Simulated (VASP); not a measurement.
# Te2Mo in VASP: notebook

Aim: see how the results for Te2Mo move with the level of theory and the settings. Levels: LDA, PBEsol. Tasks: single point.

Everything below comes from runs of VASP 6.6.1. Logs are shortened: lines on timing, memory, paths and dates and some standing lists are left out, and cuts for length are marked.

### Step 1. The cell of the first run

The cell holds a slab with vacuum, 6 atoms: a = 6.362 Å, b = 3.480 Å, c = 36.176 Å, α = 90.00°, β = 90.14°, γ = 90.00°.

### Step 2. Single point, LDA

File INCAR:

```
  PREC = Accurate
  ENCUT = 520
  EDIFF = 1E-6
  ISMEAR = -1
  SIGMA = 0.1
  LREAL = F
  LASPH = T
  NELM = 80
  ALGO = Normal
  ISIF = 2
  LWAVE = F
  LCHARG = F
  GGA = CA
  NBANDS = 35
```

File KPOINTS:

```
regular mesh
0
Gamma
  6 10 1
```

File POSCAR:

```
Te2Mo
1.0
    6.3616090156      0.0000000000      0.0000000000
    0.0000000000      3.4804030600      0.0000000000
   -0.0857412231      0.0000000000     36.1758904685
Te Mo
4 2
Direct
    0.0791521300      0.7500000000      0.4434726800
    0.9208478700      0.2500000000      0.5565273200
    0.5707489000      0.2500000000      0.4592964200
    0.4292511000      0.7500000000      0.5407035800
    0.8186524400      0.7500000000      0.5025346300
    0.1813475600      0.2500000000      0.4974653700
```

Potentials or basis: VASP PAW LDA potentials, release 64 (Te, Mo_sv).

Run with:

```
$ cat potpaw_LDA.64/Te/POTCAR potpaw_LDA.64/Mo_sv/POTCAR > POTCAR
$ mpirun -np 1 vasp_std > vasp.out
```

OUTCAR:

```text
PREC = Accurate
   ENCUT = 520
   EDIFF = 1E-6
   ISMEAR = -1
   LREAL = F
   LASPH = T
   NELM = 80
   ISIF = 2
   GGA = CA

 ion  position               nearest neighbor table
   1  0.079  0.750  0.443-   6 2.69   6 2.69   5 2.71   3 3.62   3 3.62
   2  0.921  0.250  0.557-   5 2.69   5 2.69   6 2.71   4 3.62   4 3.62
   3  0.571  0.250  0.459-   5 2.82   5 2.82   6 2.84   4 3.54   4 3.54   1 3.62   1 3.62
   4  0.429  0.750  0.541-   6 2.82   6 2.82   5 2.84   3 3.54   3 3.54   2 3.62   2 3.62
   5  0.819  0.750  0.503-   2 2.69   2 2.69   1 2.71   3 2.82   3 2.82   4 2.84   6 2.90   6 2.90

   6  0.181  0.250  0.497-   1 2.69   1 2.69   2 2.71   4 2.82   4 2.82   3 2.84   5 2.90   5 2.90

  LATTYP: Found a simple monoclinic cell.
 ALAT       =     6.3616090156
 B/A-ratio  =     0.5470947761
 C/A-ratio  =     5.6866104138
 COS(beta)  =    -0.0023701139

  Lattice vectors:

 A1 = (   6.3616090156,   0.0000000000,   0.0000000000)
 A2 = (   0.0000000000,   3.4804030600,   0.0000000000)
 A3 = (  -0.0857412231,   0.0000000000,  36.1758904685)

Analysis of symmetry for initial positions (statically):
=====================================================================
 Subroutine PRICEL returns:
 Original cell was already a primitive cell.

 Routine SETGRP: Setting up the symmetry group for a
 simple monoclinic supercell.

 Subroutine GETGRP returns: Found  4 space group operations
 (whereof  2 operations were pure point group operations)
 out of a pool of  4 trial point group operations.

The static configuration has the point symmetry S_2 .
 The point group associated with its full space group is C_2h.

Analysis of symmetry for dynamics (positions and initial velocities):
=====================================================================
 Subroutine PRICEL returns:
 Original cell was already a primitive cell.

 Routine SETGRP: Setting up the symmetry group for a
 simple monoclinic supercell.

 Subroutine GETGRP returns: Found  4 space group operations
 (whereof  2 operations were pure point group operations)
 out of a pool of  4 trial point group operations.

The dynamic configuration has the point symmetry S_2 .
 The point group associated with its full space group is C_2h.

 Subroutine INISYM returns: Found  4 space group operations
 (whereof  2 operations are pure point group operations),
 and found     1 'primitive' translations

----------------------------------------------------------------------------------------

                                     Primitive cell

  volume of cell :     800.9691

  direct lattice vectors                    reciprocal lattice vectors
     6.361609016  0.000000000  0.000000000     0.157192936  0.000000000  0.000372566
     0.000000000  3.480403060  0.000000000     0.000000000  0.287323044  0.000000000
    -0.085741223  0.000000000 36.175890469     0.000000000  0.000000000  0.027642720

  length of vectors
     6.361609016  3.480403060 36.175992077     0.157193378  0.287323044  0.027642720

  position of ions in fractional coordinates (direct lattice)
     0.079152130  0.750000000  0.443472680
     0.920847870  0.250000000  0.556527320
     0.570748900  0.250000000  0.459296420
     0.429251100  0.750000000  0.540703580
     0.818652440  0.750000000  0.502534630
     0.181347560  0.250000000  0.497465370

  ion indices of the primitive-cell ions
   primitive index   ion index
                 1           1
                 2           2
                 3           3
                 4           4
                 5           5
                 6           6

----------------------------------------------------------------------------------------

 KPOINTS: regular mesh

Automatic generation of k-mesh.
 Grid dimensions read from file:
 generate k-points for:    6   10    1

 Generating k-lattice:

  Cartesian coordinates                     Fractional coordinates (reciprocal lattice)
     0.026198823  0.000000000  0.000062094     0.166666667  0.000000000 -0.000000000
     0.000000000  0.028732304  0.000000000     0.000000000  0.100000000  0.000000000
     0.000000000  0.000000000  0.027642720     0.000000000  0.000000000  1.000000000

  Length of vectors
     0.026198896  0.028732304  0.027642720

  Shift w.r.t. Gamma in fractional coordinates (k-lattice)
     0.000000000  0.000000000  0.000000000

 Subroutine IBZKPT returns following result:
 ===========================================

 Found     24 irreducible k-points:

 Following reciprocal coordinates:
            Coordinates               Weight
  0.000000  0.000000  0.000000      1.000000
  0.166667  0.000000  0.000000      2.000000
  0.333333  0.000000  0.000000      2.000000
  0.500000  0.000000  0.000000      1.000000
  0.000000  0.100000  0.000000      2.000000
  0.166667  0.100000  0.000000      4.000000
[... 16 lines left out ...]
  0.333333  0.500000  0.000000      2.000000
  0.500000  0.500000  0.000000      1.000000
   k-points           NKPTS =     24   k-points in BZ     NKDIM =     24   number of bands    NBANDS=     35
   number of dos      NEDOS =    301   number of ions     NIONS =      6
   total plane-waves  NPLWV = 362880
   dimension x,y,z NGX =    48 NGY =   28 NGZ =  270
   dimension x,y,z NGXF=    96 NGYF=   56 NGZF=  540
   ions per type =               4   2
   NGX,Y,Z   is equivalent  to a cutoff of  12.54, 13.37, 12.41 a.u.
   NGXF,Y,Z  is equivalent  to a cutoff of  25.09, 26.75, 24.82 a.u.
 SYSTEM =  unknown system
   PREC   = accura    normal or accurate (medium, high low for compatibility)
   ISTART =      0    job   : 0-new  1-cont  2-samecut
   ICHARG =      2    charge: 1-file 2-atom 10-const
   ISPIN  =      1    spin polarized calculation?
   LNONCOLLINEAR =      F non collinear calculations
   LSORBIT =      F    spin-orbit coupling
   LASPH  =      T    aspherical Exc in radial PAW
   ENCUT  =  520.0 eV  38.22 Ry    6.18 a.u.  11.83  6.47 67.26*2*pi/ulx,y,z
   NELM   =     80;   NELMIN=  2; NELMDL= -5     # of ELM steps
   EDIFF  = 0.1E-05   stopping-criterion for ELM
   LREAL  =      F    real-space projection
   EDIFFG = 0.1E-04   stopping-criterion for IOM
   NSW    =      0    number of steps for IOM
   IBRION =     -1    ionic relax: 0-MD 1-quasi-New 2-CG
   NFREE  =      0    steps in history (QN), initial steepest desc. (CG)
   ISIF   =      2    stress and relaxation
   ISYM   =      2    0-nonsym 1-usesym 2-fastsym
   POTIM  = 0.5000    time-step for ionic-motion
   TEBEG  =    0.0;   TEEND  =   0.0 temperature during run
   PSTRESS=    0.0 pullay stress
   NELECT =      52.0000    total number of electrons
   NUPDOWN=      -1.0000    fix difference up-down
   EMIN   =  10.00;   EMAX   =-10.00  energy-range for DOS
   EFERMI =   0.00;   METHOD = LEGACY
   ISMEAR =    -1;   SIGMA  =   0.10  broadening in eV -4-tet -1-fermi 0-gaus
   EFERMI_NEDOS =   21; number of points for ismear=-14 and -15
   IALGO  =     38    algorithm
   IMIX   =      4    mixing-type and parameters
     AMIX     =   0.40;   BMIX     =  1.00
     AMIX_MAG =   1.60;   BMIX_MAG =  1.00
  volume/ion in A,a.u.               =     133.49       900.87
  Fermi-wavevector in a.u.,A,eV,Ry     =   0.657967  1.243377  5.890240  0.432920
  Thomas-Fermi vector in A             =   1.729641
   LORBIT       =      0    0 simple, 1 ext, 2 COOP (PROOUT), +10 PAW based schemes
   GGA     = CA    functional components
   LHFCALC =     F    Hartree Fock is set to
   AEXX    =    0.0000 exact exchange contribution
   IVDW    =     0    specifies the selected vdW correction
   LEPSILON=     F    determine dielectric tensor
   LRPA    =     F    only Hartree local field effects (RPA)
 non-spin polarized calculation
  energy-cutoff  :      520.00
  volume of cell :      800.97
 maximum number of plane-waves:     21707
 NGX is ok and might be reduce to    48

 number of electron      51.9999996 magnetization

 Free energy of the ion-electron system (eV)
  ---------------------------------------------------
  ext. energy  EPLUGINS =         0.00000000
  ---------------------------------------------------
  free energy    TOTEN  =       -40.74974113 eV

  energy without entropy =      -40.69809266  energy(sigma->0) =      -40.72391690

 E-fermi :  -2.4315     XC(G=0):  -2.3566

 val. band max:       -2.4334553392   @ k =   0.0000   0.2000   0.0000
 cond. band min:      -2.4167374585   @ k =   0.0000   0.1000   0.0000
 fundamental gap:      0.0167178807
 Fermi energy:        -2.4314829101

 k-point     1 :       0.0000    0.0000    0.0000
  band No.  band energies     occupation
      1     -63.1014      2.00000
      2     -63.0423      2.00000
      3     -37.5358      2.00000
      4     -37.4787      2.00000
      5     -37.4243      2.00000
      6     -37.3134      2.00000
[... 27 lines left out ...]
     34       0.9586      0.00000
     35       1.6148      0.00000

 k-point     2 :       0.1667    0.0000    0.0000
  band No.  band energies     occupation
      1     -63.1013      2.00000
      2     -63.0424      2.00000
      3     -37.5340      2.00000
      4     -37.4785      2.00000
      5     -37.4244      2.00000
      6     -37.3136      2.00000
[... 27 lines left out ...]
     34       1.0685      0.00000
     35       1.6930      0.00000

 k-point     3 :       0.3333    0.0000    0.0000
  band No.  band energies     occupation
      1     -63.1012      2.00000
      2     -63.0425      2.00000
      3     -37.5302      2.00000
      4     -37.4781      2.00000
      5     -37.4246      2.00000
      6     -37.3140      2.00000
[... 27 lines left out ...]
     34       1.1845      0.00000
     35       1.9233      0.00000

 k-point     4 :       0.5000    0.0000    0.0000
  band No.  band energies     occupation
      1     -63.1011      2.00000
      2     -63.0426      2.00000
      3     -37.5283      2.00000
      4     -37.4779      2.00000
      5     -37.4248      2.00000
      6     -37.3142      2.00000
[... 27 lines left out ...]
     34       1.2274      0.00000
     35       2.1474      0.00000

 k-point     5 :       0.0000    0.1000    0.0000
  band No.  band energies     occupation
      1     -63.0994      2.00000
      2     -63.0432      2.00000
      3     -37.5364      2.00000
      4     -37.4920      2.00000
      5     -37.4198      2.00000
      6     -37.3255      2.00000
[... 638 lines left out ...]
 k-point    22 :       0.1667    0.5000    0.0000
  band No.  band energies     occupation
      1     -63.0660      2.00000
      2     -63.0660      2.00000
      3     -37.5886      2.00000
      4     -37.5886      2.00000
      5     -37.3751      2.00000
      6     -37.3751      2.00000
[... 27 lines left out ...]
     34       1.1146      0.00000
     35       2.7225      0.00000

 k-point    23 :       0.3333    0.5000    0.0000
  band No.  band energies     occupation
      1     -63.0660      2.00000
      2     -63.0660      2.00000
      3     -37.5902      2.00000
      4     -37.5902      2.00000
      5     -37.3747      2.00000
      6     -37.3747      2.00000
[... 27 lines left out ...]
     34       1.0081      0.00000
     35       2.3578      0.00000

 k-point    24 :       0.5000    0.5000    0.0000
  band No.  band energies     occupation
      1     -63.0660      2.00000
      2     -63.0660      2.00000
      3     -37.5911      2.00000
      4     -37.5911      2.00000
      5     -37.3745      2.00000
      6     -37.3745      2.00000
[... 27 lines left out ...]
     34       0.9924      0.00000
     35       2.0436      0.00000

------------------------ aborting loop because EDIFF is reached ----------------------------------------

  FORCE on cell =-STRESS in cart. coord.  units (eV):
  Direction    XX          YY          ZZ          XY          YZ          ZX
  --------------------------------------------------------------------------------------
  -------------------------------------------------------------------------------------
  Total       -4.6730566     -5.1718825     -2.7787359      0.0000000      0.0000000      0.1015046
  in kB       -9.3475088    -10.3453095     -5.5583017      0.0000000      0.0000000      0.2030395
  external PRESSURE =      -8.4170400 kB  Pullay stress =       0.0000000 kB

 VOLUME and BASIS-vectors are now :
 -----------------------------------------------------------------------------
  energy-cutoff  :      520.00
  volume of cell :      800.97
      direct lattice vectors                 reciprocal lattice vectors
     6.361609016  0.000000000  0.000000000     0.157192936  0.000000000  0.000372566
     0.000000000  3.480403060  0.000000000     0.000000000  0.287323044  0.000000000
    -0.085741223  0.000000000 36.175890469     0.000000000  0.000000000  0.027642720

 POSITION                                       TOTAL-FORCE (eV/Angst)
 -----------------------------------------------------------------------------------
      0.46551      2.61030     16.04302        -0.010590     -0.000000      0.422958
      5.81036      0.87010     20.13287         0.010590      0.000000     -0.422958
      3.59150      0.87010     16.61546        -0.015238     -0.000000      0.350749
      2.68437      2.61030     19.56043         0.015238      0.000000     -0.350749
      5.16486      2.61030     18.17964         0.071919     -0.000000      0.047294
      1.11101      0.87010     17.99625        -0.071919     -0.000000     -0.047294
 -----------------------------------------------------------------------------------
    total drift:                                0.000000     -0.000000     -0.000000

  FREE ENERGIE OF THE ION-ELECTRON SYSTEM (eV)
  ---------------------------------------------------
  free  energy   TOTEN  =       -40.7497411336 eV

  energy  without entropy=      -40.6980926612  energy(sigma->0) =      -40.72391690
```

It took 8.9 min on 1 thread of Intel Xeon 6975P-C (Granite Rapids), shared host; peak memory 0.92 GiB.

What came out:

```yaml
Free_energy: -40.7497 eV
Largest_force: 0.423 eV/Å
Band_gap_on_the_k_mesh: zero (bands 26 and 27 overlap by 0.16 eV)
```

Forces on the atoms (eV/Å):
```
Te  -0.011  0.000  0.423
Te   0.011  0.000 -0.423
Te  -0.015  0.000  0.351
Te   0.015  0.000 -0.351
Mo   0.072  0.000  0.047
Mo  -0.072  0.000 -0.047
```

Levels at points of the mesh, in eV from the Fermi level:
```tsv
k point	band 23	band 24	band 25	band 26	band 27	band 28	band 29	band 30
(0.00, 0.00, 0.00)	-0.94	-0.60	-0.31	0.16	0.62	1.07	1.69	2.09
(0.50, 0.00, 0.00)	-1.25	-0.80	-0.78	-0.67	0.08	1.06	1.44	1.78
(0.00, 0.50, 0.00)	-1.59	-1.59	-1.38	-1.38	1.15	1.15	1.41	1.41
(0.50, 0.50, 0.00)	-1.71	-1.71	-0.83	-0.83	1.06	1.06	1.89	1.89
```

Caveat: there is no dipole correction, which matters where the two faces differ; spin-orbit coupling is left out, which moves the levels of the heavy elements.

(Continued in part 2 of 2.)

The gap in the log of VASP goes by the Fermi energy; the results here count the filled bands.